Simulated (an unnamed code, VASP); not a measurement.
# YbH3 in VASP and in the unnamed code

```
Yb H
1.0
     0.00000    2.49029    2.49029
     2.49029    0.00000    2.49029
     2.49029    2.49029    0.00000
Yb H
1 3
Direct
  0.00000 0.00000 0.00000
  0.75000 0.75000 0.75000
  0.25000 0.25000 0.25000
  0.50000 0.50000 0.50000
```

Alike in both runs: functional PBEsol; k mesh 8 × 8 × 8; no spin polarisation.

The unnamed code relaxed the structure, and its values are those at the end. VASP's run is a single point on that final structure, the one shown.

```csv
,VASP,unnamed code
version,VASP 6.6.1,unnamed code
potentials or method,"VASP PAW PBE potentials, release 64 (Yb, H), cutoff 600 eV","plane waves, PAW"
occupations,"methfessel-paxton of order 1, width 0.15 eV","cold, width 0.15 eV"
valence electrons in the cell,27,27
```

The unnamed code gave:

```
pressure (GPa) : 0.0
```

Task: Which values does VASP return?

Result: Pressure (GPa): 1.3.

VASP's potentials were made for PBE, not for PBEsol. The unnamed code's warnings: stress scf threshold loose.

Neither program's run includes spin-orbit coupling.
